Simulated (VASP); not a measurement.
Set up this calculation in VASP 6.6.1, as the native input.

| Quantity | Value |
| --- | --- |
| Task | single point |
| Functional | PBE |
| Dispersion | D3(BJ) |
| Potentials or basis | VASP PAW PBE potentials, release 64 (Mg, O) |
| Cutoff | 520 eV |
| k mesh | 9 × 9 × 1 |
| Occupations | gaussian, width 0.05 eV |
| Spin | no spin polarisation |
| Dipole correction | yes |
| Further INCAR settings | ALGO = Normal; EDIFF = 1e-06; NBANDS = 16; NELMDL = -8 |

The structure of MgO lies in POSCAR:

```
MgO
1.0
    3.2945171183      0.0000000000      0.0000000000
   -1.6472585592      2.8531355176      0.0000000000
    0.0000000000      0.0000000000     17.5000000000
Mg O
2 2
Direct
    0.3333333333      0.6666666667      0.2571428571
    0.6666666667      1.3333333333      0.4857142857
    0.6666666667      0.3333333333      0.2571428571
    1.0000000000      1.0000000000      0.4857142857
```

This cell differs from its parent crystal: layers slid over each other.

These files were run (other wordings do the same):

INCAR

```
SYSTEM = MgO
PREC = Accurate ; ENCUT = 520
EDIFF = 1E-6 ; ISMEAR = 0
SIGMA = 0.05 ; LREAL = .False.
LASPH = .True. ; NELM = 120
ALGO = Normal ; ISIF = 2
LWAVE = .False. ; LCHARG = .False.
LDIPOL = .True. ; IDIPOL = 3
DIPOL = 0.5 0.5 0.371 ; GGA = PE
IVDW = 12 ; NBANDS = 16
GGA_COMPAT = .False. ; NELMDL = -8
```

KPOINTS

```
Automatic mesh
0
Gamma
  9 9 1
  0 0 0
```

Potentials or basis: VASP PAW PBE potentials, release 64 (Mg, O).

Run with:

```sh
$ cat potpaw_PBE.64/Mg/POTCAR potpaw_PBE.64/O/POTCAR > POTCAR
$ mpirun -np 1 vasp_std > vasp.out
```

Results of the run:

The largest force is 0.136 eV/Å. The band gap on the k mesh is 2.99 eV (least direct gap 3.32 eV). The dispersion energy per atom is -0.108 eV.

Caveat: the cell differs from its parent crystal (layers slid over each other).

It took 79 s on 1 thread of Intel(R) Xeon(R) Processor (Emerald Rapids) (shared host), peak memory 0.32 GiB.
